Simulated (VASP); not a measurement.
A run of VASP 6.6.1 is set up as follows.

Contents of INCAR:

```
SYSTEM = Ca3PbSe
PREC = Accurate ; ENCUT = 500
EDIFF = 1E-6 ; ISMEAR = 0
SIGMA = 0.05 ; LREAL = .FALSE.
LASPH = .TRUE. ; NELM = 120
ALGO = Normal ; ISIF = 2
LWAVE = .FALSE. ; LCHARG = .TRUE.
GGA = PE ; LELF = .TRUE.
LVHAR = .TRUE. ; NBANDS = 33
GGA_COMPAT = .FALSE.
```

Contents of KPOINTS:

```
Automatic mesh
0
G
  4 4 4
  0 0 0
```

The input POSCAR:

```
Ca3PbSe
1.0
    5.4851955064      0.0000000000      0.0000000000
    0.0000000000      5.4851955064      0.0000000000
    0.0000000000      0.0000000000      5.4851955064
Pb Se Ca
1 1 3
Direct
    0.0000000000      0.0000000000      0.0000000000
    0.5000000000      0.5000000000      0.5000000000
    0.5000000000      0.5000000000      0.0000000000
    0.5000000000      0.0000000000      0.5000000000
    0.0000000000      0.5000000000      0.5000000000
```

Potentials or basis: VASP PAW PBE potentials, release 64 (Pb_d, Se, Ca_sv).

Launch:

```bash
$ cat potpaw_PBE.64/Pb_d/POTCAR potpaw_PBE.64/Se/POTCAR potpaw_PBE.64/Ca_sv/POTCAR > POTCAR
$ mpirun -np 1 vasp_std > vasp.out
```

Problem. What does it give for the pressure?

Solution. 0.4 GPa.

Problem. Estimate the band gap on the k mesh.

Solution. 0.06 eV.

Caveat: spin-orbit coupling is left out, which moves the levels of the heavy elements. A k mesh can miss the band edges.

Timing: the PBE single point behind this (5 atoms in its input) needed 49 s (wall time) on one MPI rank of Intel Xeon (Emerald Rapids). The host was shared with other jobs, which can slow a run.
